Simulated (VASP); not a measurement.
# LaTi (Pm-3m) in VASP: further runs, part 2 of 2

VASP 6.6.1. Earlier steps stand in the parts before.

**3. Relaxation of cell and atoms, LDA**

This run uses another cell than the first one, of 30.15 Å³/atom.

INCAR

```
SYSTEM = LaTi
  ALGO = Normal
  EDIFF = 1E-7
  EDIFFG = -0.01
  ENCUT = 500
  GGA_COMPAT = .FALSE.
  IBRION = 2
  ISIF = 3
  ISMEAR = -1
  LASPH = .TRUE.
  LCHARG = .FALSE.
  LMAXMIX = 6
  LREAL = .FALSE.
  LWAVE = .FALSE.
  NELM = 200
  NELMIN = 4
  NSW = 60
  PREC = Accurate
  SIGMA = 0.1
```

KPOINTS

```
k-points
0
G
  5 5 5
  0 0 0
```

POSCAR

```
LaTi
1.0
    3.9214008300      0.0000000000      0.0000000000
    0.0000000000      3.9214008300      0.0000000000
    0.0000000000      0.0000000000      3.9214008300
Ti La
1 1
Direct
    0.5000000000      0.5000000000      0.5000000000
    0.0000000000      0.0000000000      0.0000000000
```

Potentials or basis: VASP PAW LDA potentials, release 64 (Ti_sv, La).

Launch:

```sh
$ cat potpaw_LDA.64/Ti_sv/POTCAR potpaw_LDA.64/La/POTCAR > POTCAR
$ mpirun -np 1 vasp_std > vasp.out
```

OUTCAR:

```text
SYSTEM = LaTi
   EDIFF = 1E-7
   EDIFFG = -0.01
   ENCUT = 500
   IBRION = 2
   ISIF = 3
   ISMEAR = -1
   LASPH = .TRUE.
   LREAL = .FALSE.
   NELM = 200
   NELMIN = 4
   NSW = 60
   PREC = Accurate

 ion  position               nearest neighbor table
   1  0.500  0.500  0.500-
   2  0.000  0.000  0.000-

  LATTYP: Found a simple cubic cell.
 ALAT       =     3.9214008300

  Lattice vectors:

 A1 = (   3.9214008300,   0.0000000000,   0.0000000000)
 A2 = (   0.0000000000,   3.9214008300,   0.0000000000)
 A3 = (   0.0000000000,   0.0000000000,   3.9214008300)

Analysis of symmetry for initial positions (statically):
=====================================================================
 Subroutine PRICEL returns:
[... 266 lines left out ...]

 number of electron      23.0000005 magnetization

------------------------ aborting loop because EDIFF is reached ----------------------------------------
[... 67 lines left out ...]
--------------------------------------- Ionic step       15  -------------------------------------------

 number of electron      23.0000004 magnetization

 Free energy of the ion-electron system (eV)
  ---------------------------------------------------
  ext. energy  EPLUGINS =         0.00000000
  ---------------------------------------------------
  free energy    TOTEN  =       -13.46058005 eV

  energy without entropy =      -13.35185322  energy(sigma->0) =      -13.40621664

 E-fermi :   9.2219     XC(G=0): -11.1367

 val. band max:        9.1702547336   @ k =   0.4000   0.2000   0.2000
 cond. band min:       9.2889680414   @ k =   0.4000   0.2000   0.0000
 fundamental gap:      0.1187133078
 Fermi energy:         9.2219386816

 k-point     1 :       0.0000    0.0000    0.0000
  band No.  band energies     occupation
      1     -46.9737      2.00000
      2     -23.6114      2.00000
      3     -23.6114      2.00000
      4     -23.6114      2.00000
      5     -22.6308      2.00000
      6      -5.9688      2.00000
      7      -5.9688      2.00000
      8      -5.9688      2.00000
      9       5.1021      2.00000
     10       6.8619      2.00000
     11       6.8619      2.00000
     12       9.9955      0.00087
     13       9.9955      0.00087
     14       9.9955      0.00087
[... 190 lines left out ...]
  FREE ENERGIE OF THE ION-ELECTRON SYSTEM (eV)
  ---------------------------------------------------
  free  energy   TOTEN  =       -13.4605800528 eV

  energy  without entropy=      -13.3518532183  energy(sigma->0) =      -13.40621664

 reached required accuracy - stopping structural energy minimisation
```

CONTCAR:

```text
LaTi
   1.00000000000000
     3.6041506177036564   -0.0000000000000000    0.0000000000000000
    -0.0000000000000000    3.6041506177036564    0.0000000000000000
    -0.0000000000000000   -0.0000000000000000    3.6041506177036564
  Ti              La
     1     1
Direct
     0.5000000000000000    0.5000000000000000    0.5000000000000000
     0.0000000000000000    0.0000000000000000    1.0000000000000000

  0.00000000E+00  0.00000000E+00  0.00000000E+00
  0.00000000E+00  0.00000000E+00  0.00000000E+00
```

It took 71 s on 1 thread of Intel Xeon (Emerald Rapids), shared host; peak memory 0.17 GiB.

What came out:

| Property | Result |
| --- | --- |
| Free energy | -13.4606 eV |
| Relaxed volume | 23.41 Å³/atom |
| Relaxed cell | a = 3.604 Å, b = 3.604 Å, c = 3.604 Å, α = 90.00°, β = 90.00°, γ = 90.00° |
| Space group after relaxing (to 0.1 Å) | Pm-3m (No. 221) |
| Energy gained by relaxing | 245.9 meV/atom |
| Ionic steps | 15 |
| Pressure after relaxing | -0.1 GPa |
| Band gap on the k mesh | zero (an odd number of electrons rules out a gap without spin polarisation) |

Step by step:
```tsv
step	energy change (eV)	largest force (eV/Å)	pressure (GPa)	volume (Å³)
1	0.0000	0.0000	-9.56	60.30
2	-0.4889	0.0000	1.09	45.93
3	-0.4917	0.0000	0.07	46.71
4	-0.4916	0.0000	-0.24	46.96
5	-0.4916	0.0000	-0.23	46.96
6	-0.4916	0.0000	-0.21	46.94
7	-0.4916	0.0000	-0.21	46.94
8	-0.4916	0.0000	-0.21	46.94
9	-0.4916	0.0000	-0.21	46.94
10	-0.4916	0.0000	-0.21	46.94
11	-0.4916	0.0000	-0.20	46.94
12	-0.4916	0.0000	-0.20	46.93
13	-0.4916	0.0000	-0.17	46.91
14	-0.4917	0.0000	-0.13	46.88
15	-0.4917	0.0000	-0.05	46.82
```

Final structure:
```
CELL_PARAMETERS angstrom
3.60415 0.00000 0.00000
0.00000 3.60415 0.00000
0.00000 0.00000 3.60415
ATOMIC_POSITIONS crystal
Ti 0.50000 0.50000 0.50000
La 0.00000 0.00000 0.00000
```

Caveat: the volume moved by over 15 % at a fixed basis, so the end points are rough; spin-orbit coupling is left out, which moves the levels of the heavy elements.

**4. Single point, LDA**

This run uses another cell than the first one, of 23.40 Å³/atom.

INCAR

```
PREC     = Accurate       # precision mode
ENCUT    = 500            # plane-wave cutoff, eV
EDIFF    = 1E-6           # SCF threshold, eV
ISMEAR   = -1             # smearing method
SIGMA    = 0.1            # smearing width, eV
LREAL    = F              # projectors in reciprocal space
LASPH    = T              # aspherical terms in the spheres
NELM     = 200            # most SCF steps
ALGO     = Normal         # electronic algorithm
ISIF     = 2              # what is computed and relaxed
LWAVE    = F              # write WAVECAR
LCHARG   = F              # write CHGCAR
NBANDS   = 18             # bands
GGA_COMPAT= F            
LMAXMIX  = 6              # l up to which the mixer works
```

KPOINTS

```
Automatic mesh
0
Gamma
  5 5 5
```

POSCAR

```
LaTi
1.0
    3.6038270690      0.0000000000      0.0000000000
    0.0000000000      3.6038270690      0.0000000000
    0.0000000000      0.0000000000      3.6038270690
Ti La
1 1
Direct
    0.5000000000      0.5000000000      0.5000000000
    0.0000000000      0.0000000000      0.0000000000
```

Potentials or basis: VASP PAW LDA potentials, release 64 (Ti_sv, La).

Launch:

```sh
$ cat potpaw_LDA.64/Ti_sv/POTCAR potpaw_LDA.64/La/POTCAR > POTCAR
$ mpirun -np 1 vasp_std > vasp.out
```

OUTCAR:

```text
PREC = Accurate
   ENCUT = 500
   EDIFF = 1E-6
   ISMEAR = -1
   LREAL = F
   LASPH = T
   NELM = 200
   ISIF = 2

 ion  position               nearest neighbor table
   1  0.500  0.500  0.500-   2 3.12   2 3.12   2 3.12   2 3.12   2 3.12   2 3.12   2 3.12   2 3.12

   2  0.000  0.000  0.000-   1 3.12   1 3.12   1 3.12   1 3.12   1 3.12   1 3.12   1 3.12   1 3.12

  LATTYP: Found a simple cubic cell.
 ALAT       =     3.6038270690

[... 380 lines left out ...]
     18      11.9152      0.00000

------------------------ aborting loop because EDIFF is reached ----------------------------------------

  FORCE on cell =-STRESS in cart. coord.  units (eV):
  Direction    XX          YY          ZZ          XY          YZ          ZX
  --------------------------------------------------------------------------------------
  -------------------------------------------------------------------------------------
  Total       -0.0172142     -0.0172142     -0.0172142      0.0000000     -0.0000000      0.0000000
  in kB       -0.5892567     -0.5892567     -0.5892567      0.0000000     -0.0000000      0.0000000
  external PRESSURE =      -0.5892567 kB  Pullay stress =       0.0000000 kB

 VOLUME and BASIS-vectors are now :
 -----------------------------------------------------------------------------
  energy-cutoff  :      500.00
  volume of cell :       46.80
      direct lattice vectors                 reciprocal lattice vectors
     3.603827069  0.000000000  0.000000000     0.277482793  0.000000000  0.000000000
     0.000000000  3.603827069  0.000000000     0.000000000  0.277482793  0.000000000
     0.000000000  0.000000000  3.603827069     0.000000000  0.000000000  0.277482793

 POSITION                                       TOTAL-FORCE (eV/Angst)
 -----------------------------------------------------------------------------------
      1.80191      1.80191      1.80191         0.000000      0.000000      0.000000
      0.00000      0.00000      0.00000         0.000000      0.000000      0.000000
 -----------------------------------------------------------------------------------
    total drift:                                0.000000      0.000000      0.000000

  FREE ENERGIE OF THE ION-ELECTRON SYSTEM (eV)
  ---------------------------------------------------
  free  energy   TOTEN  =       -13.4585305871 eV

  energy  without entropy=      -13.3498137159  energy(sigma->0) =      -13.40417215
```

OSZICAR:

```text
N       E                     dE             d eps       ncg     rms          rms(c)
DAV:   1     0.212084202724E+03    0.21208E+03   -0.98795E+03   392   0.181E+03
DAV:   2     0.140625243613E+02   -0.19802E+03   -0.19261E+03   408   0.354E+02
DAV:   3    -0.136451054113E+02   -0.27708E+02   -0.26439E+02   638   0.123E+02
[... 11 lines left out ...]
DAV:  15    -0.134585555665E+02   -0.54299E-04   -0.54910E-04   600   0.178E-01    0.485E-02
DAV:  16    -0.134585364144E+02    0.19152E-04   -0.74962E-05   574   0.543E-02    0.277E-02
DAV:  17    -0.134585352758E+02    0.11386E-05   -0.11871E-05   612   0.287E-02    0.185E-02
DAV:  18    -0.134585305726E+02    0.47032E-05   -0.25166E-05   550   0.259E-02    0.225E-03
DAV:  19    -0.134585305871E+02   -0.14568E-07   -0.81576E-07   366   0.789E-03
   1 F= -.13458531E+02 E0= -.13404172E+02  d E =-.108717E+00
```

stdout:

```text
POSCAR found type information on POSCAR TiLa
 POSCAR found :  2 types and       2 ions
 scaLAPACK will be used
 LDA part: xc-table for (Slater(with rela. corr.)+CA(PZ))
 , standard interpolation
 POSCAR, INCAR and KPOINTS ok, starting setup
 FFT: planning ... GRIDC
 FFT: planning ... GRID_SOFT
 FFT: planning ... GRID
 WAVECAR not read
 entering main loop
```

It took 13 s on 1 thread of Intel Xeon 8481C, shared host; peak memory 0.15 GiB.

What came out:

* Free energy: -13.4585 eV
* Pressure: -0.1 GPa
* Band gap on the k mesh: zero (an odd number of electrons rules out a gap without spin polarisation)

Levels at points of the mesh, in eV from the Fermi level:
| k point | band 8 | band 9 | band 10 | band 11 | band 12 | band 13 | band 14 | band 15 |
| --- | --- | --- | --- | --- | --- | --- | --- | --- |
| (0.00, 0.00, 0.00) | -15.19 | -4.12 | -2.36 | -2.36 | 0.77 | 0.77 | 0.77 | 2.62 |

Caveat: spin-orbit coupling is left out, which moves the levels of the heavy elements.

**5. Relaxation of cell and atoms, LDA+U**

This run uses another cell than the first one, of 30.15 Å³/atom.

INCAR

```
SYSTEM = LaTi
PREC = Accurate
ENCUT = 500
EDIFF = 1E-7
ISMEAR = -1
SIGMA = 0.1
LREAL = .FALSE.
LASPH = .TRUE.
NELM = 200
ALGO = Normal
ISIF = 3
LWAVE = .FALSE.
LCHARG = .FALSE.
LMAXMIX = 6
LDAU = .TRUE.
LDAUTYPE = 2
LDAUL = -1 3
LDAUU = 0 6
LDAUJ = 0 0
LDAUPRINT = 1
IBRION = 2
NSW = 60
EDIFFG = -0.01
GGA_COMPAT = .FALSE.
NELMIN = 4
```

KPOINTS

```
Automatic mesh
0
G
  5 5 5
  0 0 0
```

POSCAR

```
LaTi
1.0
    3.9214008300      0.0000000000      0.0000000000
    0.0000000000      3.9214008300      0.0000000000
    0.0000000000      0.0000000000      3.9214008300
Ti La
1 1
Direct
    0.5000000000      0.5000000000      0.5000000000
    0.0000000000      0.0000000000      0.0000000000
```

Launch:

```sh
$ cat potpaw_LDA.64/Ti_sv/POTCAR potpaw_LDA.64/La/POTCAR > POTCAR
$ mpirun -np 1 vasp_std > vasp.out
```

It took 33 s on 1 thread of Intel Xeon 8481C, shared host; peak memory 0.17 GiB.

The run converged. Its results:

- Free energy: -13.1772 eV
- Relaxed volume: 24.12 Å³/atom
- Relaxed cell: a = 3.640 Å, b = 3.640 Å, c = 3.640 Å, α = 90.00°, β = 90.00°, γ = 90.00°
- Space group after relaxing (to 0.1 Å): Pm-3m (No. 221)
- Energy gained by relaxing: 197.3 meV/atom
- Ionic steps: 3
- Pressure after relaxing: 0.1 GPa
- Band gap on the k mesh: zero (an odd number of electrons rules out a gap without spin polarisation)

The path:
| step | energy change (eV) | largest force (eV/Å) | pressure (GPa) | volume (Å³) |
| --- | --- | --- | --- | --- |
| 1 | 0.0000 | 0.0000 | -8.84 | 60.30 |
| 2 | -0.3872 | 0.0000 | 1.80 | 46.92 |
| 3 | -0.3947 | 0.0000 | 0.06 | 48.23 |

Final structure:
```yaml
crystal:
  lattice:
    - [3.64014, 0.00000, 0.00000]
    - [0.00000, 3.64014, 0.00000]
    - [0.00000, 0.00000, 3.64014]
  atoms:
    - { symbol: Ti, position: [0.50000, 0.50000, 0.50000] }
    - { symbol: La, position: [0.00000, 0.00000, 0.00000] }
```

Levels at points of the mesh, in eV from the Fermi level:
| k point | band 7 | band 8 | band 9 | band 10 | band 11 | band 12 | band 13 | band 14 | band 15 |
| --- | --- | --- | --- | --- | --- | --- | --- | --- | --- |
| (0.00, 0.00, 0.00) | -15.48 | -15.48 | -4.22 | -2.33 | -2.33 | 0.71 | 0.71 | 0.71 | 2.95 |

Eigenvalues of the final occupation matrices:
```tsv
site	spin	trace	eigenvalues
site 2 f	1	0.03	0.00 0.00 0.00 0.00 0.01 0.01 0.01
site 2 f	2	0.03	0.00 0.00 0.00 0.00 0.01 0.01 0.01
```

Caveat: the volume moved by over 15 % at a fixed basis, so the end points are rough; spin-orbit coupling is left out, which moves the levels of the heavy elements; U without spin polarisation on a metal has little footing; the U is typed as a test and isn't derived for this compound.

**6. Summary**

```csv
task,level,U,cell,gap on the mesh (eV),pressure (GPa),relaxed volume (Å³/atom)
single point,LDA+U,La f U = 6.0 eV,"a = 3.644 Å, 2 atoms",none,-0.2,-
relaxation of cell and atoms,LDA,-,"relaxed from a = 3.921 Å, 2 atoms",none,-0.1,23.41
single point,LDA,-,"a = 3.604 Å, 2 atoms",none,-0.1,-
relaxation of cell and atoms,LDA+U,La f U = 6.0 eV,"relaxed from a = 3.921 Å, 2 atoms",none,0.1,24.12
```

Alike in all rows: potentials or basis VASP PAW LDA potentials, release 64 (Ti_sv, La); no spin polarisation; k mesh 5 × 5 × 5; cutoff (eV) 500; smearing fermi-dirac 0.1 eV.

Caveats: spin-orbit coupling is left out, which moves the levels of the heavy elements; U without spin polarisation on a metal has little footing (at least some runs); the U is typed as a test and isn't derived for this compound (at least some runs); the volume moved by over 15 % at a fixed basis, so the end points are rough (at least some runs).

Total energies depend on the potentials used, so only differences within one code and one set of settings carry meaning.

The gap in the log of VASP goes by the Fermi energy; the results here count the filled bands.